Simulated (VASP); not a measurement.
Here is a VASP 6.6.1 calculation.

INCAR

```
PREC = Accurate
ENCUT = 520
EDIFF = 1E-6
ISMEAR = 0
SIGMA = 0.2
LREAL = False
LASPH = True
NELM = 60
ALGO = Fast
ISIF = 2
LWAVE = False
LCHARG = False
GGA = PE
NBANDS = 66
```

File KPOINTS:

```
regular mesh
0
Gamma
  8 6 4
```

File POSCAR:

```
Mo3W
1.0
    0.0000000000      0.0000000000     -3.1670031129
    0.0000000000     -4.4782993572      0.0000000000
   -8.9565987144      0.0000000000      0.0000000000
Mo W
6 2
Direct
    0.0000000000      0.5000000000      1.0000000000
    0.0000000000      0.5000000000      0.5000000000
    0.5000000000      1.0000000000      0.5000000000
    0.5000000000      0.0000000000      0.0000000000
    0.0000000000      1.0000000000      0.7500000000
    0.0000000000      1.0000000000      0.2500000000
    0.5000000000      0.5000000000      0.7500000000
    0.5000000000      0.5000000000      0.2500000000
```

Potentials or basis: VASP PAW PBE potentials, release 64 (Mo_sv, W_sv).

Launch:

```bash
$ cat potpaw_PBE.64/Mo_sv/POTCAR potpaw_PBE.64/W_sv/POTCAR > POTCAR
$ mpirun -np 1 vasp_std > vasp.out
```

Estimate the band gap on the k mesh.

zero (bands 56 and 57 overlap by 1.96 eV).

Predict the pressure.

0.6 GPa.

Stress tensor (GPa, compression positive):
```
0.29 0.00 0.00
0.00 0.44 0.00
0.00 0.00 1.05
```

Caveat: spin-orbit coupling is left out, which moves the levels of the heavy elements.

Timing: the PBE single point behind this (8 atoms in its input) took 7 min on one MPI rank of AMD EPYC 9R14 (Zen 4). The host was shared with other jobs, which can slow a run.
